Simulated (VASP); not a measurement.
# TiB2 (P6/mmm) in VASP: further runs

Aim: see how the results for TiB2 move with the level of theory and the settings. Levels: LDA+U, PBEsol-based screened hybrid with 25 % exact exchange, r2SCAN0, r2SCANh. Tasks: single point.

Everything below comes from runs of VASP 6.6.1. Logs are shortened: lines on timing, memory, paths and dates and some standing lists are left out, and cuts for length are marked.

## (1) The cell of the first run

The structure is hexagonal, space group P6/mmm (No. 191). The conventional cell has a = 3.029 Å, b = 3.029 Å, c = 3.228 Å, α = 90.00°, β = 90.00°, γ = 120.00°. Ti (site symmetry 6/mmm) has 12 B at 2.38 Å and 6 Ti at 3.03 Å within 3.1 Å. B (site symmetry -6m2) has 3 B at 1.75 Å and 6 Ti at 2.38 Å within 2.4 Å.

## (2) Single point, LDA+U

Contents of INCAR:

```
  ALGO = Normal
  EDIFF = 1E-6
  ENCUT = 1230
  GGA_COMPAT = False
  ISIF = 2
  ISMEAR = -1
  LASPH = True
  LCHARG = False
  LDAU = True
  LDAUJ = 0 0
  LDAUL = 2 -1
  LDAUPRINT = 1
  LDAUTYPE = 2
  LDAUU = 3 0
  LMAXMIX = 4
  LREAL = False
  LWAVE = False
  NBANDS = 16
  NELM = 200
  PREC = Accurate
  SIGMA = 0.05
```

Contents of KPOINTS:

```
k-points
0
Gamma
  10 10 8
```

Contents of POSCAR:

```
TiB2
1.0
    3.0292000000      0.0000000000      0.0000000000
   -1.5146000000      2.6233641531      0.0000000000
    0.0000000000      0.0000000000      3.2284000000
Ti B
1 2
Direct
    0.0000000000      0.0000000000      0.0000000000
    0.6666666667      0.3333333333      0.5000000000
    0.3333333333      0.6666666667      0.5000000000
```

Potentials or basis: VASP PAW LDA potentials, release 64 (Ti_sv, B_h).

The run is started by

```console
> cat potpaw_LDA.64/Ti_sv/POTCAR potpaw_LDA.64/B_h/POTCAR > POTCAR
> mpirun -np 1 vasp_std > vasp.out
```

OUTCAR:

```text
EDIFF = 1E-6
   ENCUT = 1230
   ISIF = 2
   ISMEAR = -1
   LASPH = True
   LREAL = False
   NELM = 200
   PREC = Accurate

 ion  position               nearest neighbor table
   1  0.000  0.000  0.000-
   2  0.667  0.333  0.500-
   3  0.333  0.667  0.500-

  LATTYP: Found a hexagonal cell.
 ALAT       =     3.0292000000
 C/A-ratio  =     1.0657599366

  Lattice vectors:

 A1 = (   3.0292000000,   0.0000000000,   0.0000000000)
 A2 = (  -1.5146000000,   2.6233641531,   0.0000000000)
 A3 = (   0.0000000000,   0.0000000000,   3.2284000000)

Analysis of symmetry for initial positions (statically):
=====================================================================
 Subroutine PRICEL returns:
 Original cell was already a primitive cell.

 Routine SETGRP: Setting up the symmetry group for a
 hexagonal supercell.

 Subroutine GETGRP returns: Found 24 space group operations
 (whereof 24 operations were pure point group operations)
 out of a pool of 24 trial point group operations.

The static configuration has the point symmetry D_6h.

Analysis of symmetry for dynamics (positions and initial velocities):
=====================================================================
 Subroutine PRICEL returns:
 Original cell was already a primitive cell.

 Routine SETGRP: Setting up the symmetry group for a
 hexagonal supercell.

 Subroutine GETGRP returns: Found 24 space group operations
 (whereof 24 operations were pure point group operations)
 out of a pool of 24 trial point group operations.

The dynamic configuration has the point symmetry D_6h.

 Subroutine INISYM returns: Found 24 space group operations
 (whereof 24 operations are pure point group operations),
 and found     1 'primitive' translations

----------------------------------------------------------------------------------------

                                     Primitive cell

  volume of cell :      25.6551

  direct lattice vectors                    reciprocal lattice vectors
[... 129 lines left out ...]
   NGX = 17   NGY = 17   NGZ = 19

atom =   1  type =  1  l = 2

 onsite density matrix

spin component  1

  0.2056 -0.0000 -0.0000  0.0000  0.0000
 -0.0000  0.2067  0.0000 -0.0000  0.0000
 -0.0000  0.0000  0.1711 -0.0000 -0.0000
  0.0000 -0.0000 -0.0000  0.2067  0.0000
  0.0000  0.0000 -0.0000  0.0000  0.2056

spin component  2

  0.2056 -0.0000 -0.0000  0.0000  0.0000
 -0.0000  0.2067  0.0000 -0.0000  0.0000
 -0.0000  0.0000  0.1711 -0.0000 -0.0000
  0.0000 -0.0000 -0.0000  0.2067  0.0000
  0.0000  0.0000 -0.0000  0.0000  0.2056

 occupancies and eigenvectors

  o =  0.1711  v =  0.0000 -0.0000  1.0000  0.0000  0.0000  0.0000  0.0000  0.0000  0.0000  0.0000      0.0000  0.0000  0.0000  0.0000  0.0000  0.0000  0.0000  0.0000  0.0000  0.0000
  o =  0.1711  v =  0.0000  0.0000  0.0000  0.0000  0.0000  0.0000 -0.0000  1.0000  0.0000  0.0000      0.0000  0.0000  0.0000  0.0000  0.0000  0.0000  0.0000  0.0000  0.0000  0.0000
  o =  0.2056  v =  0.0000  0.0000 -0.0000 -0.0000  1.0000  0.0000  0.0000  0.0000  0.0000  0.0000      0.0000  0.0000  0.0000  0.0000  0.0000  0.0000  0.0000  0.0000  0.0000  0.0000
  o =  0.2056  v =  0.0000  0.0000  0.0000  0.0000  0.0000  0.0000  0.0000 -0.0000 -0.0000  1.0000      0.0000  0.0000  0.0000  0.0000  0.0000  0.0000  0.0000  0.0000  0.0000  0.0000
  o =  0.2056  v =  1.0000  0.0000  0.0000  0.0000  0.0000  0.0000  0.0000  0.0000  0.0000  0.0000      0.0000  0.0000  0.0000  0.0000  0.0000  0.0000  0.0000  0.0000  0.0000  0.0000
  o =  0.2056  v =  0.0000  0.0000  0.0000  0.0000  0.0000  1.0000  0.0000  0.0000  0.0000  0.0000      0.0000  0.0000  0.0000  0.0000  0.0000  0.0000  0.0000  0.0000  0.0000  0.0000
  o =  0.2067  v =  0.0000  0.0000  0.0000  0.0000  0.0000  0.0000  1.0000  0.0000  0.0000 -0.0000      0.0000  0.0000  0.0000  0.0000  0.0000  0.0000  0.0000  0.0000  0.0000  0.0000
  o =  0.2067  v =  0.0000  1.0000  0.0000  0.0000 -0.0000  0.0000  0.0000  0.0000  0.0000  0.0000      0.0000  0.0000  0.0000  0.0000  0.0000  0.0000  0.0000  0.0000  0.0000  0.0000
  o =  0.2067  v =  0.0000  0.0000  0.0000  0.0000  0.0000  0.0000 -0.0000 -0.0000  1.0000  0.0000      0.0000  0.0000  0.0000  0.0000  0.0000  0.0000  0.0000  0.0000  0.0000  0.0000
  o =  0.2067  v =  0.0000 -0.0000 -0.0000  1.0000  0.0000  0.0000  0.0000  0.0000  0.0000  0.0000      0.0000  0.0000  0.0000  0.0000  0.0000  0.0000  0.0000  0.0000  0.0000  0.0000

 number of electron      18.0000000 magnetization

 Free energy of the ion-electron system (eV)
  ---------------------------------------------------
  ext. energy  EPLUGINS =         0.00000000
  ---------------------------------------------------
  free energy    TOTEN  =       -24.44519835 eV

  energy without entropy =      -24.43866064  energy(sigma->0) =      -24.44192950

 E-fermi :  11.0304     XC(G=0): -13.0831

 val. band max:       11.0251705195   @ k =   0.4000   0.2000   0.0000
 cond. band min:      11.0408260734   @ k =   0.1000  -0.0000   0.3750
 fundamental gap:      0.0156555538
 Fermi energy:        11.0304180662

 k-point     1 :       0.0000    0.0000    0.0000
  band No.  band energies     occupation
      1     -46.0120      2.00000
      2     -22.7256      2.00000
      3     -22.4090      2.00000
      4     -22.4090      2.00000
      5      -2.4851      2.00000
      6       8.4070      2.00000
[... 433 lines left out ...]
      3     -22.6826      2.00000
      4     -22.5216      2.00000
      5       1.1883      2.00000
      6       2.6242      2.00000
[... 8 lines left out ...]
     15      19.5821      0.00000
     16      20.3783      0.00000

 [... further k-points ...]
[... 5 lines left out ...]
  --------------------------------------------------------------------------------------
  -------------------------------------------------------------------------------------
  Total       -0.8507463     -0.8507463     -0.5543172      0.0000000     -0.0000000      0.0000000
  in kB      -53.1296268    -53.1296268    -34.6174474      0.0000000     -0.0000000      0.0000000
  external PRESSURE =     -46.9589004 kB  Pullay stress =       0.0000000 kB

 VOLUME and BASIS-vectors are now :
 -----------------------------------------------------------------------------
  energy-cutoff  :     1230.00
  volume of cell :       25.66
      direct lattice vectors                 reciprocal lattice vectors
     3.029200000  0.000000000  0.000000000     0.330120164  0.190594965  0.000000000
    -1.514600000  2.623364153  0.000000000     0.000000000  0.381189931  0.000000000
     0.000000000  0.000000000  3.228400000     0.000000000  0.000000000  0.309750960

 POSITION                                       TOTAL-FORCE (eV/Angst)
 -----------------------------------------------------------------------------------
      0.00000      0.00000      0.00000        -0.000000      0.000000     -0.000000
      1.51460      0.87445      1.61420        -0.000000      0.000000     -0.000000
     -0.00000      1.74891      1.61420         0.000000     -0.000000      0.000000
 -----------------------------------------------------------------------------------
    total drift:                               -0.000000      0.000000      0.000000

  FREE ENERGIE OF THE ION-ELECTRON SYSTEM (eV)
  ---------------------------------------------------
  free  energy   TOTEN  =       -24.4451983520 eV

  energy  without entropy=      -24.4386606406  energy(sigma->0) =      -24.44192950
```

stdout:

```text
POSCAR found type information on POSCAR TiB
 POSCAR found :  2 types and       3 ions
 scaLAPACK will be used
 LDA part: xc-table for (Slater(with rela. corr.)+CA(PZ))
 , standard interpolation
 POSCAR, INCAR and KPOINTS ok, starting setup
 FFT: planning ... GRIDC
 FFT: planning ... GRID_SOFT
 FFT: planning ... GRID
 WAVECAR not read
 entering main loop
```

Run time: 47 s. Hardware: 1 thread of AMD EPYC 9R45 (Zen 5), shared host; peak memory 0.22 GiB.

What came out:

```
Free energy            : -24.4452 eV
Pressure               : -4.7 GPa
Band gap on the k mesh : zero (bands 9 and 10 overlap by 0.59 eV)
```

Eigenvalues of the final occupation matrices:
```csv
site,spin,trace,eigenvalues
site 1 d,1,1.00,0.17 0.21 0.21 0.21 0.21
site 1 d,2,1.00,0.17 0.21 0.21 0.21 0.21
```

Caveat: the cell stands under tension; U without spin polarisation on a metal has little footing; the U is typed as a test and isn't derived for this compound.

## (3) Single point, PBEsol-based screened hybrid with 25 % exact exchange

POSCAR is that of step 2.

Contents of INCAR.step1:

```
PREC = Accurate
ENCUT = 520
EDIFF = 1E-5
ISMEAR = -1
SIGMA = 0.05
LREAL = False
LASPH = True
NELM = 60
ALGO = Normal
ISIF = 2
LWAVE = True
LCHARG = False
NBANDS = 16
GGA = PE
```

Contents of INCAR.step2:

```
PREC = Accurate
ENCUT = 520
EDIFF = 1E-7
ISMEAR = -1
SIGMA = 0.05
LREAL = False
LASPH = True
NELM = 60
ALGO = Normal
ISIF = 2
LWAVE = False
LCHARG = False
GGA = PS
LHFCALC = True
AEXX = 0.25
HFSCREEN = 0.207
PRECFOCK = Normal
NBANDS = 16
ISTART = 1
```

Contents of KPOINTS:

```
regular mesh
0
Gamma
  5 5 4
```

Potentials or basis: VASP PAW PBE potentials, release 64 (Ti_sv, B).

The run is started by

```console
> cat potpaw_PBE.64/Ti_sv/POTCAR potpaw_PBE.64/B/POTCAR > POTCAR
> cp INCAR.step1 INCAR
> mpirun -np 1 vasp_std > vasp.out
> cp INCAR.step2 INCAR
> mpirun -np 1 vasp_std > vasp.out
```

Run time: 24 min. Hardware: 1 thread of AMD EPYC 7R43 (Zen 3), shared host; peak memory 0.21 GiB.

Results (log left out):

```
Free energy            : -28.6618 eV
Pressure               : -8.4 GPa
Band gap on the k mesh : zero (bands 9 and 10 overlap by 0.68 eV)
```

Stress tensor (GPa, compression positive):
```
 -7.16   0.00   0.00
  0.00  -7.16   0.00
  0.00   0.00 -10.98
```

Levels at points of the mesh, in eV from the Fermi level:
```tsv
k point	band 6	band 7	band 8	band 9	band 10	band 11	band 12	band 13
(0.00, 0.00, 0.00)	-3.15	-3.15	-2.87	-2.45	2.51	2.51	4.44	4.44
(0.00, 0.00, 0.50)	-8.94	-0.77	-0.77	-0.01	-0.01	0.67	0.67	2.31
```

Caveat: the k points lie up to 0.49 Å⁻¹ apart, too coarse for converged energies and pressures of a metal; the PAW data sets were made with another functional, which shifts forces and pressure a little.

## (4) Single point, r2SCAN0

POSCAR is that of step 3.

Contents of INCAR.step1:

```
ALGO = Normal
EDIFF = 1E-5
ENCUT = 520
GGA = PE
ISIF = 2
ISMEAR = -1
LASPH = True
LCHARG = False
LREAL = False
LWAVE = True
NBANDS = 16
NELM = 60
PREC = Accurate
SIGMA = 0.05
```

Contents of INCAR.step2:

```
AEXX = 0.25
ALGO = Normal
EDIFF = 1E-7
ENCUT = 520
ISIF = 2
ISMEAR = -1
ISTART = 1
LASPH = True
LCHARG = False
LHFCALC = True
LMIXTAU = True
LREAL = False
LWAVE = False
METAGGA = R2SCAN
NBANDS = 16
NELM = 60
PREC = Accurate
PRECFOCK = Normal
SIGMA = 0.05
```

Contents of KPOINTS:

```
k-points
0
Gamma
  5 5 4
```

Potentials or basis: VASP PAW PBE potentials, release 64 (Ti_sv, B).

The run is started by

```console
> cat potpaw_PBE.64/Ti_sv/POTCAR potpaw_PBE.64/B/POTCAR > POTCAR
> cp INCAR.step1 INCAR
> mpirun -np 1 vasp_std > vasp.out
> cp INCAR.step2 INCAR
> mpirun -np 1 vasp_std > vasp.out
```

OUTCAR:

```text
AEXX = 0.25
   EDIFF = 1E-7
   ENCUT = 520
   ISIF = 2
   ISMEAR = -1
   ISTART = 1
   LASPH = True
   LHFCALC = True
   LREAL = False
   METAGGA = R2SCAN
   NELM = 60
   PREC = Accurate
   PRECFOCK = Normal

 ion  position               nearest neighbor table
   1  0.000  0.000  0.000-   2 2.38   3 2.38   2 2.38   3 2.38   3 2.38   3 2.38   2 2.38   2 2.38
                             2 2.38   2 2.38   3 2.38   3 2.38
   2  0.667  0.333  0.500-   3 1.75   3 1.75   3 1.75   1 2.38   1 2.38   1 2.38   1 2.38   1 2.38
                             1 2.38
[... 483 lines left out ...]
  --------------------------------------------------------------------------------------
  -------------------------------------------------------------------------------------
  Total       -0.6358520     -0.6358520     -1.2565356      0.0000000     -0.0000000      0.0000000
  in kB      -39.7093506    -39.7093506    -78.4714207      0.0000000     -0.0000000      0.0000000
  external PRESSURE =     -52.6300406 kB  Pullay stress =       0.0000000 kB

 VOLUME and BASIS-vectors are now :
 -----------------------------------------------------------------------------
  energy-cutoff  :      520.00
  volume of cell :       25.66
      direct lattice vectors                 reciprocal lattice vectors
     3.029200000  0.000000000  0.000000000     0.330120164  0.190594965  0.000000000
    -1.514600000  2.623364153  0.000000000     0.000000000  0.381189931  0.000000000
     0.000000000  0.000000000  3.228400000     0.000000000  0.000000000  0.309750960

 POSITION                                       TOTAL-FORCE (eV/Angst)
 -----------------------------------------------------------------------------------
      0.00000      0.00000      0.00000        -0.000000      0.000000      0.000000
      1.51460      0.87445      1.61420         0.000000      0.000000      0.000000
     -0.00000      1.74891      1.61420        -0.000000     -0.000000      0.000000
 -----------------------------------------------------------------------------------
    total drift:                               -0.000000     -0.000000     -0.000000

  FREE ENERGIE OF THE ION-ELECTRON SYSTEM (eV)
  ---------------------------------------------------
  free  energy   TOTEN  =       -34.4396390699 eV

  energy  without entropy=      -34.4369354027  energy(sigma->0) =      -34.43828724
```

OUTCAR.step1:

```text
EDIFF = 1E-5
   ENCUT = 520
   GGA = PE
   ISIF = 2
[... 503 lines left out ...]
      0.00000      0.00000      0.00000        -0.000000      0.000000      0.000000
      1.51460      0.87445      1.61420        -0.000000      0.000000     -0.000000
     -0.00000      1.74891      1.61420         0.000000      0.000000      0.000000
 -----------------------------------------------------------------------------------
    total drift:                               -0.000000      0.000000      0.000000

  FREE ENERGIE OF THE ION-ELECTRON SYSTEM (eV)
  ---------------------------------------------------
  free  energy   TOTEN  =       -24.4070912344 eV

  energy  without entropy=      -24.4029071064  energy(sigma->0) =      -24.40499917
```

Wall time 36 min (1 thread of AMD EPYC 7R43 (Zen 3), shared host); peak memory 0.12 GiB.

Results:

* Free energy: -34.4396 eV
* Pressure: -5.3 GPa
* Band gap on the k mesh: zero (bands 9 and 10 overlap by 1.47 eV)

Stress tensor (GPa, compression positive):
```
-3.97  0.00  0.00
 0.00 -3.97  0.00
 0.00  0.00 -7.85
```

Caveat: the k points lie up to 0.49 Å⁻¹ apart, too coarse for converged energies and pressures of a metal; the PAW data sets were made with another functional, which shifts forces and pressure a little.

## (5) Single point, r2SCANh

POSCAR is that of step 4.

Contents of INCAR.step1:

```
PREC = Accurate ; ENCUT = 520
EDIFF = 1E-5 ; ISMEAR = -1
SIGMA = 0.05 ; LREAL = F
LASPH = T ; NELM = 60
ALGO = Normal ; ISIF = 2
LWAVE = T ; LCHARG = F
NBANDS = 16 ; GGA = PE
```

Contents of INCAR.step2:

```
PREC = Accurate ; ENCUT = 520
EDIFF = 1E-7 ; ISMEAR = -1
SIGMA = 0.05 ; LREAL = F
LASPH = T ; NELM = 60
ALGO = Normal ; ISIF = 2
LWAVE = F ; LCHARG = F
METAGGA = R2SCAN ; LHFCALC = T
AEXX = 0.1 ; LMIXTAU = T
PRECFOCK = Normal ; NBANDS = 16
ISTART = 1
```

Contents of KPOINTS:

```
Automatic mesh
0
Gamma
  5 5 4
```

The run is started by

```console
> cat potpaw_PBE.64/Ti_sv/POTCAR potpaw_PBE.64/B/POTCAR > POTCAR
> cp INCAR.step1 INCAR
> mpirun -np 1 vasp_std > vasp.out
> cp INCAR.step2 INCAR
> mpirun -np 1 vasp_std > vasp.out
```

Run time: 30 min. Hardware: 1 thread of AMD EPYC 7R43 (Zen 3), shared host; peak memory 0.12 GiB.

Results (log left out):

```
Free energy            : -32.3284 eV
Pressure               : -2.3 GPa
Band gap on the k mesh : zero (bands 9 and 10 overlap by 0.99 eV)
```

Stress tensor (GPa, compression positive):
```
-1.28  0.00  0.00
 0.00 -1.28  0.00
 0.00  0.00 -4.27
```

Levels at points of the mesh, in eV from the Fermi level:
```csv
k point,band 6,band 7,band 8,band 9,band 10,band 11,band 12,band 13
"(0.00, 0.00, 0.00)",-3.12,-3.12,-2.93,-2.46,2.36,2.36,4.30,4.30
"(0.00, 0.00, 0.50)",-8.77,-0.83,-0.83,-0.29,-0.29,0.69,0.69,2.20
```

Caveat: the k points lie up to 0.49 Å⁻¹ apart, too coarse for converged energies and pressures of a metal; the PAW data sets were made with another functional, which shifts forces and pressure a little.

## (6) The runs side by side

```csv
level,potentials or basis,U,k mesh,cutoff (eV),grid for exact exchange (PRECFOCK),share of exact exchange,screening parameter,gap on the mesh (eV),pressure (GPa)
LDA+U,"VASP PAW LDA potentials, release 64 (Ti_sv, B_h)",Ti d U = 3.0 eV,10 × 10 × 8,1230,-,-,-,none,-4.7
PBEsol-based screened hybrid with 25 % exact exchange,"VASP PAW PBE potentials, release 64 (Ti_sv, B)",-,5 × 5 × 4,520,Normal,0.25,0.207 1/Å,none,-8.4
r2SCAN0,"VASP PAW PBE potentials, release 64 (Ti_sv, B)",-,5 × 5 × 4,520,Normal,0.25,-,none,-5.3
r2SCANh,"VASP PAW PBE potentials, release 64 (Ti_sv, B)",-,5 × 5 × 4,520,Normal,0.1,-,none,-2.3
```

Alike in all rows: task single point; no spin polarisation; cell as given; smearing fermi-dirac 0.05 eV.

Caveats: some runs use coarse meshes; the PAW data sets were made with another functional, which shifts forces and pressure a little (at least some runs); the cell stands under tension (at least some runs); U without spin polarisation on a metal has little footing (at least some runs); the U is typed as a test and isn't derived for this compound (at least some runs).

Absolute energies hang on the potentials; compare differences alone.

The gap in the log of VASP goes by the Fermi energy; the results here count the filled bands.